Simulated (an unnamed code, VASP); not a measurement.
**C5N: VASP beside the unnamed code**

The input INCAR:

```
PREC = Accurate
ENCUT = 520
EDIFF = 1E-7
ISMEAR = 0
SIGMA = 0.05
LREAL = False
LASPH = True
NELM = 80
ALGO = Normal
ISIF = 2
LWAVE = False
LCHARG = True
LDIPOL = True
IDIPOL = 3
DIPOL = 0.5 0.5 0.323
GGA = PE
IVDW = 12
LELF = True
LVHAR = True
LVACPOTAV = True
NBANDS = 37
```

The input KPOINTS:

```
Automatic mesh
0
Gamma
  8 7 1
```

File POSCAR:

```
C5N
1.0
    3.6473242087      0.0000000000      0.0000000000
   -1.6658829526      3.9310150920      0.0000000000
    0.0000000000      0.0000000000     23.1309581756
C N
10 2
Direct
    0.5001799340      0.3333933113      0.1729284178
    0.4998200660      0.6666066887      0.1729284178
    0.5001799340      0.8333933113      0.2262110668
    0.4998200660      0.1666066887      0.2262110668
    0.5000212336      0.3353169660      0.2794744906
    0.4999787664      0.6646830340      0.2794744906
    0.5001286265      0.8366480411      0.3329734377
    0.4998713735      0.1633519589      0.3329734377
    0.4997623706      0.3544335280      0.3817809063
    0.5002376294      0.6455664720      0.3817809063
    0.7497623706      0.6044335280      0.5201236405
    0.7497623706      0.6044335280      0.5676789554
```

Input for the unnamed code:

```yaml
crystal:
  lattice:
    - [3.6473242087, 0.0, 0.0]
    - [-1.6658829526, 3.931015092, 0.0]
    - [0.0, 0.0, 23.1309581756]
  atoms:
    - { symbol: C, position: [0.500179934, 0.3333933113, 0.1729284178] }
    - { symbol: C, position: [0.499820066, 0.6666066887, 0.1729284178] }
    - { symbol: C, position: [0.500179934, 0.8333933113, 0.2262110668] }
    - { symbol: C, position: [0.499820066, 0.1666066887, 0.2262110668] }
    - { symbol: C, position: [0.5000212336, 0.335316966, 0.2794744906] }
    - { symbol: C, position: [0.4999787664, 0.664683034, 0.2794744906] }
    - { symbol: C, position: [0.5001286265, 0.8366480411, 0.3329734377] }
    - { symbol: C, position: [0.4998713735, 0.1633519589, 0.3329734377] }
    - { symbol: C, position: [0.4997623706, 0.354433528, 0.3817809063] }
    - { symbol: C, position: [0.5002376294, 0.645566472, 0.3817809063] }
    - { symbol: "N", position: [0.7497623706, 0.604433528, 0.5201236405] }
    - { symbol: "N", position: [0.7497623706, 0.604433528, 0.5676789554] }
basis:
  ecutwfc: 420
kpoints:
  mp_grid: { grid: [8, 7, 1] }
hamiltonian:
  xc: pbe
  pseudopotentials: { kind: paw, paw: { folder: soft_1 } }
  dispersion: d3bj
scf:
  occupations: { method: gaussian, width: 0.05 }
output:
  forces: true
  eigenvalues: true
efield:
  axis: 3
  dipole_correction: true
  ramp_width: 0.04
```

Alike in both runs: task single point; functional PBE; dispersion D3(BJ); k mesh 8 × 7 × 1; occupations gaussian, width 0.05 eV; no spin polarisation.

```csv
,VASP,unnamed code
version,VASP 6.6.1,unnamed code
potentials or method,"VASP PAW PBE potentials, release 64 (C, N)","scalar-relativistic, plane waves, PAW"
plane-wave cutoff (eV),520,420
valence electrons in the cell,50,50
```

The unnamed code gave:

- gap on the k mesh at the Fermi level (eV): none
- rms of the force components (eV/Å): 1.632
- work function, face that differs most (eV): 6.55

Problem. Which values does VASP return?

Solution. gap on the k mesh at the Fermi level (eV): none; rms of the force components (eV/Å): 1.698; work function, face that differs most (eV): 6.54.

Atom by atom the forces differ by 0.425 eV/Å (rms over components). A gap of «none» marks a metal or a gap that the smearing closes.

Noted on VASP's run: the standard files for N, O and F lose accuracy on very short bonds.

How long it took:

- unnamed code: 22 s of wall time on 1 thread of an Intel Xeon Platinum 8488C (Sapphire Rapids), started by `dft run input.yaml --threads 1 --pin off --max-ram 3072MiB --backend cpu --events-out ev --progress --plain --runs-dir out`.

Each time is that of a single run on a host shared with other jobs, which can slow it. A run may also have computed things that aren't shown. The unnamed code was a development build. These times show the scale of the cost.
